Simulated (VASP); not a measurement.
# Ta4S7 (a cell with a defect) in VASP: single point with LDA

Aim: the single point of Ta4S7 (a cell with a defect) with LDA.

All numbers are computed with VASP 6.6.1; they aren't measurements. Logs are shortened: lines on timing, memory, paths and dates and some standing lists are left out, and cuts for length are marked.

## (1) The cell of the first run

The cell holds a defect, 11 atoms: a = 6.556 Å, b = 11.356 Å, c = 6.556 Å, α = 85.83°, β = 60.22°, γ = 94.17°.

## (2) Single point, LDA

INCAR

```
SYSTEM = Ta4S7
PREC     = Accurate       ! precision mode
ENCUT    = 520            ! plane-wave cutoff, eV
EDIFF    = 1E-6           ! SCF threshold, eV
ISMEAR   = -1             ! smearing method
SIGMA    = 0.1            ! smearing width, eV
LREAL    = .False.        ! projectors in reciprocal space
LASPH    = .True.         ! aspherical terms in the spheres
NELM     = 80             ! most SCF steps
ALGO     = Normal         ! electronic algorithm
ISIF     = 2              ! what is computed and relaxed
LWAVE    = .False.        ! write WAVECAR
LCHARG   = .False.        ! write CHGCAR
NBANDS   = 54             ! bands
```

KPOINTS

```
regular mesh
0
Gamma
  3 2 3
  0 0 0
```

POSCAR

```
Ta4S7
1.0
   -3.2888460000      5.6718380000      0.0000000000
    1.6444230000      0.0000000000     11.2358110000
    3.2888460000      5.6718380000      0.0000000000
Ta S
4 7
Direct
    0.4609049886     -0.0094187238      0.4646082225
    0.4942919519     -0.0089174693      0.9477236698
    0.9443151798     -0.0088892560      0.4978335558
    0.9448333751     -0.0086615911      0.9483033824
    0.6606332595      0.1328225439     -0.4068160665
    0.1047201861      0.8973300637      0.1552001431
    0.1686217309      0.1329229372      0.5933471406
    0.0925713514      0.8494957774      0.6673147737
    0.6605552175      0.1329187542      0.1011472500
    0.5928785139      0.8494653390      0.1668441721
    0.5924409097      0.8492367841      0.6666777393
```

Potentials or basis: VASP PAW LDA potentials, release 64 (Ta_pv, S).

Started as:

```
> cat potpaw_LDA.64/Ta_pv/POTCAR potpaw_LDA.64/S/POTCAR > POTCAR
> mpirun -np 1 vasp_std > vasp.out
```

OUTCAR:

```text
SYSTEM = Ta4S7
   PREC = Accurate
   ENCUT = 520
   EDIFF = 1E-6
   ISMEAR = -1
   LREAL = .False.
   LASPH = .True.
   NELM = 80
   ISIF = 2

 ion  position               nearest neighbor table
   1  0.461  0.991  0.465-   5 2.45   9 2.46   7 2.46  11 2.47   8 2.47  10 2.47   2 3.28   3 3.28
                             3 3.28   2 3.29   4 3.29   4 3.29
   2  0.494  0.991  0.948-   6 2.33  10 2.41  11 2.41   9 2.42   5 2.42   4 2.96   3 2.96   1 3.28
                             1 3.29   4 3.60
   3  0.944  0.991  0.498-   6 2.33   8 2.41  11 2.41   5 2.42   7 2.42   4 2.96   2 2.96   1 3.28
                             1 3.28   4 3.60
   4  0.945  0.991  0.948-   6 2.33   8 2.41  10 2.41   7 2.42   9 2.42   3 2.96   2 2.96   1 3.29
                             1 3.29   2 3.60   3 3.60
   5  0.661  0.133  0.593-   3 2.42   2 2.42   1 2.45
   6  0.105  0.897  0.155-   4 2.33   3 2.33   2 2.33
   7  0.169  0.133  0.593-   3 2.42   4 2.42   1 2.46
   8  0.093  0.849  0.667-   3 2.41   4 2.41   1 2.47
   9  0.661  0.133  0.101-   2 2.42   4 2.42   1 2.46
  10  0.593  0.849  0.167-   2 2.41   4 2.41   1 2.47
  11  0.592  0.849  0.667-   3 2.41   2 2.41   1 2.47

  LATTYP: Found a base centered monoclinic cell.
 ALAT       =     6.5776920000
 B/A-ratio  =     1.7245678271
 C/A-ratio  =     1.7263667274
 COS(beta)  =    -0.1448128002

  Lattice vectors:

 A1 = (  -3.2888460000,   5.6718380000,   0.0000000000)
 A2 = (  -3.2888460000,  -5.6718380000,   0.0000000000)
 A3 = (   1.6444230000,   0.0000000000,  11.2358110000)

Analysis of symmetry for initial positions (statically):
=====================================================================
 Subroutine PRICEL returns:
 Original cell was already a primitive cell.

 Routine SETGRP: Setting up the symmetry group for a
 base centered monoclinic supercell.

 Subroutine GETGRP returns: Found  1 space group operations
 (whereof  1 operations were pure point group operations)
 out of a pool of  4 trial point group operations.

The static configuration has the point symmetry C_1 .

Analysis of symmetry for dynamics (positions and initial velocities):
=====================================================================
 Subroutine PRICEL returns:
 Original cell was already a primitive cell.

 Routine SETGRP: Setting up the symmetry group for a
 base centered monoclinic supercell.

 Subroutine GETGRP returns: Found  1 space group operations
 (whereof  1 operations were pure point group operations)
 out of a pool of  4 trial point group operations.

[... 113 lines left out ...]
   PSTRESS=    0.0 pullay stress
   NELECT =      86.0000    total number of electrons
   NUPDOWN=      -1.0000    fix difference up-down
   EMIN   =  10.00;   EMAX   =-10.00  energy-range for DOS
   EFERMI =   0.00;   METHOD = LEGACY
   ISMEAR =    -1;   SIGMA  =   0.10  broadening in eV -4-tet -1-fermi 0-gaus
   EFERMI_NEDOS =   21; number of points for ismear=-14 and -15
   IALGO  =     38    algorithm
   IMIX   =      4    mixing-type and parameters
     AMIX     =   0.40;   BMIX     =  1.00
     AMIX_MAG =   1.60;   BMIX_MAG =  1.00
  volume/ion in A,a.u.               =      38.11       257.16
  Fermi-wavevector in a.u.,A,eV,Ry     =   0.965548  1.824621 12.684471  0.932282
  Thomas-Fermi vector in A             =   2.095274
   LORBIT       =      0    0 simple, 1 ext, 2 COOP (PROOUT), +10 PAW based schemes
   GGA     = CA    functional components
   LHFCALC =     F    Hartree Fock is set to
   AEXX    =    0.0000 exact exchange contribution
   IVDW    =     0    specifies the selected vdW correction
   LEPSILON=     F    determine dielectric tensor
   LRPA    =     F    only Hartree local field effects (RPA)
 non-spin polarized calculation
  energy-cutoff  :      520.00
  volume of cell :      419.18
 maximum number of plane-waves:     11307
 NGX is ok and might be reduce to    50
   NGX = 25   NGY = 43   NGZ = 25

 number of electron      86.0000007 magnetization

 Free energy of the ion-electron system (eV)
  ---------------------------------------------------
  ext. energy  EPLUGINS =         0.00000000
  ---------------------------------------------------
  free energy    TOTEN  =       -94.36016199 eV

  energy without entropy =      -94.16025502  energy(sigma->0) =      -94.26020851

 E-fermi :  -0.0239     XC(G=0):  -6.3233

 val. band max:       -0.0339344907   @ k =   0.3333   0.5000  -0.0000
 cond. band min:      -0.0221018929   @ k =   0.3333   0.0000   0.3333
 fundamental gap:      0.0118325978
 Fermi energy:        -0.0239113796

 k-point     1 :       0.0000    0.0000    0.0000
  band No.  band energies     occupation
      1     -34.8801      2.00000
      2     -34.8406      2.00000
      3     -34.8397      2.00000
      4     -34.6809      2.00000
      5     -34.6137      2.00000
      6     -34.6127      2.00000
[... 559 lines left out ...]
     53       3.5368      0.00000
     54       3.7556      0.00000

------------------------ aborting loop because EDIFF is reached ----------------------------------------

  FORCE on cell =-STRESS in cart. coord.  units (eV):
  Direction    XX          YY          ZZ          XY          YZ          ZX
  --------------------------------------------------------------------------------------
  -------------------------------------------------------------------------------------
  Total        1.4881561      2.1089251      0.3641033      0.0040701      0.0092348     -0.0007437
  in kB        5.6879700      8.0606481      1.3916610      0.0155565      0.0352970     -0.0028424
  external PRESSURE =       5.0467597 kB  Pullay stress =       0.0000000 kB

 VOLUME and BASIS-vectors are now :
 -----------------------------------------------------------------------------
  energy-cutoff  :      520.00
  volume of cell :      419.18
      direct lattice vectors                 reciprocal lattice vectors
    -3.288846000  5.671838000  0.000000000    -0.152029010  0.088154845  0.022250285
     1.644423000  0.000000000 11.235811000     0.000000000  0.000000000  0.089001141
     3.288846000  5.671838000  0.000000000     0.152029010  0.088154845 -0.022250285

 POSITION                                       TOTAL-FORCE (eV/Angst)
 -----------------------------------------------------------------------------------
      1.64111      5.24936     11.12998         0.001188      0.001872     -0.015279
      3.12103      8.17888     11.13562         0.033014     -0.018031      0.000654
      0.16140      8.17963     11.13593        -0.032467     -0.018763      0.002841
      1.64159     10.73757     11.13849         0.002056      0.036053      0.006116
     -0.00341      7.11145      1.49237        -0.000117      0.003691      0.055545
      1.64161      1.47423     10.08223        -0.002757      0.001643     -0.040726
      1.61544      4.32176      1.49350        -0.001154     -0.003240      0.048833
      3.28717      4.30995      9.54477        -0.006024     -0.002258     -0.038579
     -1.62123      4.32025      1.49345        -0.000045      0.001687      0.048013
     -0.00428      4.30902      9.54443         0.003895      0.001242     -0.035729
      1.64066      7.14152      9.54186         0.002409     -0.003895     -0.031687
 -----------------------------------------------------------------------------------
    total drift:                               -0.000568      0.000927     -0.000263

  FREE ENERGIE OF THE ION-ELECTRON SYSTEM (eV)
  ---------------------------------------------------
  free  energy   TOTEN  =       -94.3601619940 eV

  energy  without entropy=      -94.1602550172  energy(sigma->0) =      -94.26020851
```

OSZICAR:

```text
N       E                     dE             d eps       ncg     rms          rms(c)
DAV:   1     0.680436112613E+03    0.68044E+03   -0.40822E+04  1256   0.136E+03
DAV:   2    -0.367788048145E+02   -0.71721E+03   -0.70206E+03  1324   0.315E+02
DAV:   3    -0.979153544701E+02   -0.61137E+02   -0.60325E+02  1344   0.852E+01
[... 13 lines left out ...]
DAV:  17    -0.943600876993E+02   -0.29675E-03   -0.41498E-05  1200   0.211E-02    0.122E-02
DAV:  18    -0.943601358779E+02   -0.48179E-04   -0.53923E-06  1136   0.721E-03    0.849E-03
DAV:  19    -0.943601524638E+02   -0.16586E-04   -0.13899E-06   920   0.467E-03    0.360E-03
DAV:  20    -0.943601613447E+02   -0.88809E-05   -0.17559E-06   968   0.321E-03    0.148E-03
DAV:  21    -0.943601619940E+02   -0.64933E-06   -0.14502E-07   792   0.153E-03
   1 F= -.94360162E+02 E0= -.94260209E+02  d E =-.199907E+00
```

It took 11 min on 1 thread of AMD EPYC 7R43 (Zen 3), shared host; peak memory 0.41 GiB.

Results:

- Free energy: -94.3602 eV
- Pressure: 0.5 GPa
- Largest force: 0.056 eV/Å
- Band gap on the k mesh: 0.01 eV

Forces in eV/Å, atoms in the order of the input:
```
Ta   0.001  0.002 -0.015
Ta   0.033 -0.018  0.001
Ta  -0.032 -0.019  0.003
Ta   0.002  0.036  0.006
S    0.000  0.004  0.056
S   -0.003  0.002 -0.041
S   -0.001 -0.003  0.049
S   -0.006 -0.002 -0.039
S    0.000  0.002  0.048
S    0.004  0.001 -0.036
S    0.002 -0.004 -0.032
```

Caveat: the smearing spreads over this small gap; spin-orbit coupling is left out, which moves the levels of the heavy elements.
